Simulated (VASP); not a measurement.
# Co (Fm-3m) in VASP: single point with PBE

Aim: the single point of Co with PBE.

Everything below comes from runs of VASP 6.6.1. Logs are shortened: lines on timing, memory, paths and dates and some standing lists are left out, and cuts for length are marked.

## 1. The cell of the first run

It takes space group Fm-3m (No. 225, cubic). Conventional cell: a = 3.450 Å, b = 3.450 Å, c = 3.450 Å, α = 90.00°, β = 90.00°, γ = 90.00°. Within 3.2 Å of Co (site symmetry m-3m) lie 12 Co at 2.44 Å.

## 2. Single point, PBE

File INCAR:

```
PREC     = Accurate       # precision mode
ENCUT    = 600            # plane-wave cutoff, eV
EDIFF    = 1E-6           # SCF threshold, eV
ISMEAR   = -1             # smearing method
SIGMA    = 0.1            # smearing width, eV
LREAL    = F              # projectors in reciprocal space
LASPH    = T              # aspherical terms in the spheres
NELM     = 120            # most SCF steps
ALGO     = Normal         # electronic algorithm
ISIF     = 2              # what is computed and relaxed
LWAVE    = F              # write WAVECAR
LCHARG   = F              # write CHGCAR
GGA      = PE             # functional
NBANDS   = 10             # bands
GGA_COMPAT= F
```

File KPOINTS:

```
Automatic mesh
0
Gamma
  12 12 12
```

File POSCAR:

```
Co
1.0
    0.0000000000      1.7250000000      1.7250000000
    1.7250000000      0.0000000000      1.7250000000
    1.7250000000      1.7250000000      0.0000000000
Co
1
Direct
    0.0000000000      0.0000000000      0.0000000000
```

Potentials or basis: VASP PAW PBE potentials, release 64 (Co).

The run is started by

```console
$ cat potpaw_PBE.64/Co/POTCAR > POTCAR
$ mpirun -np 1 vasp_std > vasp.out
```

OUTCAR:

```text
PREC = Accurate
   ENCUT = 600
   EDIFF = 1E-6
   ISMEAR = -1
   LREAL = F
   LASPH = T
   NELM = 120
   ISIF = 2
   GGA = PE

 ion  position               nearest neighbor table
   1  0.000  0.000  0.000-

  LATTYP: Found a face centered cubic cell.
 ALAT       =     3.4500000000

  Lattice vectors:

 A1 = (   0.0000000000,   1.7250000000,   1.7250000000)
 A2 = (   1.7250000000,   0.0000000000,   1.7250000000)
 A3 = (   1.7250000000,   1.7250000000,   0.0000000000)

Analysis of symmetry for initial positions (statically):
=====================================================================
 Subroutine PRICEL returns:
 Original cell was already a primitive cell.

 Routine SETGRP: Setting up the symmetry group for a
 face centered cubic supercell.

 Subroutine GETGRP returns: Found 48 space group operations
[... 9 lines left out ...]

 Routine SETGRP: Setting up the symmetry group for a
 face centered cubic supercell.

 Subroutine GETGRP returns: Found 48 space group operations
[... 11 lines left out ...]
                                     Primitive cell

  volume of cell :      10.2659

  direct lattice vectors                    reciprocal lattice vectors
     0.000000000  1.725000000  1.725000000    -0.289855072  0.289855072  0.289855072
     1.725000000  0.000000000  1.725000000     0.289855072 -0.289855072  0.289855072
     1.725000000  1.725000000  0.000000000     0.289855072  0.289855072 -0.289855072

  length of vectors
     2.439518395  2.439518395  2.439518395     0.502043712  0.502043712  0.502043712

  position of ions in fractional coordinates (direct lattice)
     0.000000000  0.000000000  0.000000000

  ion indices of the primitive-cell ions
   primitive index   ion index
                 1           1

----------------------------------------------------------------------------------------

 KPOINTS: Automatic mesh

Automatic generation of k-mesh.
 Grid dimensions read from file:
 generate k-points for:   12   12   12

 Generating k-lattice:

  Cartesian coordinates                     Fractional coordinates (reciprocal lattice)
    -0.024154589  0.024154589  0.024154589     0.083333333  0.000000000  0.000000000
     0.024154589 -0.024154589  0.024154589     0.000000000  0.083333333  0.000000000
     0.024154589  0.024154589 -0.024154589     0.000000000  0.000000000  0.083333333

  Length of vectors
     0.041836976  0.041836976  0.041836976

  Shift w.r.t. Gamma in fractional coordinates (k-lattice)
     0.000000000  0.000000000  0.000000000

 Subroutine IBZKPT returns following result:
 ===========================================

 Found     72 irreducible k-points:

 Following reciprocal coordinates:
            Coordinates               Weight
  0.000000  0.000000  0.000000      1.000000
  0.083333  0.000000  0.000000      8.000000
  0.166667  0.000000  0.000000      8.000000
  0.250000  0.000000  0.000000      8.000000
  0.333333  0.000000  0.000000      8.000000
  0.416667  0.000000  0.000000      8.000000
[... 16 lines left out ...]
  0.500000  0.166667  0.000000     24.000000
 -0.416667  0.166667  0.000000     24.000000
 [... further k-points ...]
   k-points           NKPTS =     72   k-points in BZ     NKDIM =     72   number of bands    NBANDS=     10
   number of dos      NEDOS =    301   number of ions     NIONS =      1
   total plane-waves  NPLWV =   8000
   dimension x,y,z NGX =    20 NGY =   20 NGZ =   20
   dimension x,y,z NGXF=    40 NGYF=   40 NGZF=   40
   ions per type =               1
   NGX,Y,Z   is equivalent  to a cutoff of  13.63, 13.63, 13.63 a.u.
   NGXF,Y,Z  is equivalent  to a cutoff of  27.26, 27.26, 27.26 a.u.
 SYSTEM =  unknown system
   PREC   = accura    normal or accurate (medium, high low for compatibility)
   ISTART =      0    job   : 0-new  1-cont  2-samecut
   ICHARG =      2    charge: 1-file 2-atom 10-const
   ISPIN  =      1    spin polarized calculation?
   LNONCOLLINEAR =      F non collinear calculations
   LSORBIT =      F    spin-orbit coupling
   LASPH  =      T    aspherical Exc in radial PAW
   ENCUT  =  600.0 eV  44.10 Ry    6.64 a.u.   4.87  4.87  4.87*2*pi/ulx,y,z
   NELM   =    120;   NELMIN=  2; NELMDL= -5     # of ELM steps
   EDIFF  = 0.1E-05   stopping-criterion for ELM
   LREAL  =      F    real-space projection
   EDIFFG = 0.1E-04   stopping-criterion for IOM
   NSW    =      0    number of steps for IOM
   IBRION =     -1    ionic relax: 0-MD 1-quasi-New 2-CG
   NFREE  =      0    steps in history (QN), initial steepest desc. (CG)
   ISIF   =      2    stress and relaxation
   ISYM   =      2    0-nonsym 1-usesym 2-fastsym
   POTIM  = 0.5000    time-step for ionic-motion
   TEBEG  =    0.0;   TEEND  =   0.0 temperature during run
   PSTRESS=    0.0 pullay stress
   NELECT =       9.0000    total number of electrons
   NUPDOWN=      -1.0000    fix difference up-down
   EMIN   =  10.00;   EMAX   =-10.00  energy-range for DOS
   EFERMI =   0.00;   METHOD = LEGACY
   ISMEAR =    -1;   SIGMA  =   0.10  broadening in eV -4-tet -1-fermi 0-gaus
   EFERMI_NEDOS =   21; number of points for ismear=-14 and -15
   IALGO  =     38    algorithm
   IMIX   =      4    mixing-type and parameters
     AMIX     =   0.40;   BMIX     =  1.00
     AMIX_MAG =   1.60;   BMIX_MAG =  1.00
  volume/ion in A,a.u.               =      10.27        69.28
  Fermi-wavevector in a.u.,A,eV,Ry     =   1.566835  2.960889 33.401916  2.454972
  Thomas-Fermi vector in A             =   2.669104
   LORBIT       =      0    0 simple, 1 ext, 2 COOP (PROOUT), +10 PAW based schemes
   GGA     = PE    functional components
   LHFCALC =     F    Hartree Fock is set to
   AEXX    =    0.0000 exact exchange contribution
   IVDW    =     0    specifies the selected vdW correction
   LEPSILON=     F    determine dielectric tensor
   LRPA    =     F    only Hartree local field effects (RPA)
 non-spin polarized calculation
  energy-cutoff  :      600.00
  volume of cell :       10.27
 maximum number of plane-waves:       360
   NGX =  9   NGY =  9   NGZ =  9

 number of electron       9.0000002 magnetization

 Free energy of the ion-electron system (eV)
  ---------------------------------------------------
  ext. energy  EPLUGINS =         0.00000000
  ---------------------------------------------------
  free energy    TOTEN  =        -6.87724758 eV

  energy without entropy =       -6.80268302  energy(sigma->0) =       -6.83996530

 E-fermi :  10.9235     XC(G=0): -13.7520

 val. band max:       10.8938354472   @ k =  -0.4167   0.4167   0.0000
 cond. band min:      10.9244719036   @ k =   0.3333   0.0833   0.0000
 fundamental gap:      0.0306364564
 Fermi energy:        10.9235404213

 k-point     1 :       0.0000    0.0000    0.0000
  band No.  band energies     occupation
      1       1.8161      2.00000
      2       9.0098      2.00000
      3       9.0098      2.00000
      4       9.0098      2.00000
      5      10.3661      1.99244
      6      10.3661      1.99244
      7      34.4976      0.00000
      8      39.5105      0.00000
      9      39.5105      0.00000
     10      39.5105      0.00000

 k-point     2 :       0.0833    0.0000    0.0000
  band No.  band energies     occupation
      1       2.1037      2.00000
      2       8.9174      2.00000
      3       9.0827      2.00000
      4       9.0827      2.00000
      5      10.3339      1.99452
      6      10.3339      1.99452
      7      33.9104      0.00000
      8      36.9397      0.00000
      9      39.1308      0.00000
     10      39.1308      0.00000

 k-point     3 :       0.1667    0.0000    0.0000
  band No.  band energies     occupation
      1       2.9297      2.00000
      2       8.7011      2.00000
      3       9.2285      2.00000
      4       9.2285      2.00000
      5      10.3103      1.99567
      6      10.3103      1.99567
      7      30.7274      0.00000
      8      35.5844      0.00000
      9      38.4740      0.00000
     10      38.4740      0.00000

 k-point     4 :       0.2500    0.0000    0.0000
  band No.  band energies     occupation
      1       4.1468      2.00000
      2       8.5508      2.00000
      3       9.2539      2.00000
      4       9.2539      2.00000
      5      10.4785      1.97693
      6      10.4785      1.97693
      7      26.6417      0.00000
      8      34.8452      0.00000
      9      37.9223      0.00000
     10      37.9223      0.00000

 k-point     5 :       0.3333    0.0000    0.0000
  band No.  band energies     occupation
      1       5.3449      2.00000
      2       8.8624      2.00000
      3       9.1285      2.00000
      4       9.1285      2.00000
      5      10.8312      1.43146
      6      10.8312      1.43146
      7      22.7991      0.00000
      8      33.9857      0.00000
      9      37.5343      0.00000
     10      37.5343      0.00000

 k-point     6 :       0.4167    0.0000    0.0000
  band No.  band energies     occupation
      1       5.9450      2.00000
      2       8.9955      2.00000
      3       8.9955      2.00000
      4       9.9787      1.99984
      5      11.1540      0.18152
      6      11.1540      0.18152
      7      19.6361      0.00000
      8      33.3196      0.00000
      9      37.2969      0.00000
     10      37.2969      0.00000
[... 183 lines left out ...]
 k-point    21 :       0.3333    0.1667    0.0000
  band No.  band energies     occupation
      1       5.3337      2.00000
      2       7.9777      2.00000
      3       9.0630      2.00000
      4       9.7044      1.99999
      5      10.8044      1.53390
      6      10.9915      0.67292
      7      25.9467      0.00000
      8      32.1998      0.00000
      9      32.4175      0.00000
     10      35.6094      0.00000

 k-point    22 :       0.4167    0.1667    0.0000
  band No.  band energies     occupation
      1       6.2719      2.00000
      2       8.0990      2.00000
      3       8.8563      2.00000
      4       9.5855      2.00000
      5      11.2492      0.07417
      6      11.9533      0.00007
      7      22.1828      0.00000
      8      30.8911      0.00000
      9      32.2384      0.00000
     10      34.9435      0.00000

 k-point    23 :       0.5000    0.1667    0.0000
  band No.  band energies     occupation
      1       6.6392      2.00000
      2       8.2588      2.00000
      3       9.0419      2.00000
      4       9.4598      2.00000
      5      11.3137      0.03960
      6      13.4715      0.00000
      7      19.1677      0.00000
      8      29.6818      0.00000
      9      32.7285      0.00000
     10      34.5271      0.00000

 k-point    24 :      -0.4167    0.1667    0.0000
  band No.  band energies     occupation
      1       6.7084      2.00000
      2       8.3448      2.00000
      3       9.1238      2.00000
      4       9.4017      2.00000
      5      11.1148      0.25746
      6      13.9739      0.00000
      7      18.5687      0.00000
      8      28.7872      0.00000
      9      33.9084      0.00000
     10      34.6080      0.00000

 [... further k-points ...]

------------------------ aborting loop because EDIFF is reached ----------------------------------------

  FORCE on cell =-STRESS in cart. coord.  units (eV):
  Direction    XX          YY          ZZ          XY          YZ          ZX
  --------------------------------------------------------------------------------------
  -------------------------------------------------------------------------------------
  Total        0.0521753      0.0521753      0.0521753      0.0000000      0.0000000      0.0000000
  in kB        8.1428833      8.1428833      8.1428833      0.0000000      0.0000000      0.0000000
  external PRESSURE =       8.1428833 kB  Pullay stress =       0.0000000 kB

 VOLUME and BASIS-vectors are now :
 -----------------------------------------------------------------------------
  energy-cutoff  :      600.00
  volume of cell :       10.27
      direct lattice vectors                 reciprocal lattice vectors
     0.000000000  1.725000000  1.725000000    -0.289855072  0.289855072  0.289855072
     1.725000000  0.000000000  1.725000000     0.289855072 -0.289855072  0.289855072
     1.725000000  1.725000000  0.000000000     0.289855072  0.289855072 -0.289855072

 POSITION                                       TOTAL-FORCE (eV/Angst)
 -----------------------------------------------------------------------------------
      0.00000      0.00000      0.00000        -0.000000     -0.000000      0.000000
 -----------------------------------------------------------------------------------
    total drift:                                0.000000      0.000000      0.000000

  FREE ENERGIE OF THE ION-ELECTRON SYSTEM (eV)
  ---------------------------------------------------
  free  energy   TOTEN  =        -6.8772475823 eV

  energy  without entropy=       -6.8026830183  energy(sigma->0) =       -6.83996530
```

It took 6.6 s on 1 thread of Intel Xeon 6975P-C, shared host; peak memory 0.13 GiB.

What came out:

```
Free energy : -6.8772 eV
Pressure    : 0.8 GPa
```

Levels at points of the mesh, in eV from the Fermi level:
| k point | band 1 | band 2 | band 3 | band 4 | band 5 | band 6 | band 7 | band 8 |
| --- | --- | --- | --- | --- | --- | --- | --- | --- |
| (0.00, 0.00, 0.00) | -9.11 | -1.91 | -1.91 | -1.91 | -0.56 | -0.56 | 23.57 | 28.59 |
| (0.50, 0.00, 0.00) | -4.86 | -1.98 | -1.98 | -0.11 | 0.36 | 0.36 | 7.27 | 22.15 |
| (0.50, 0.50, 0.00) | -4.83 | -4.16 | 0.34 | 0.59 | 0.59 | 2.85 | 10.78 | 15.78 |

Caveat: the run has no spin polarisation.
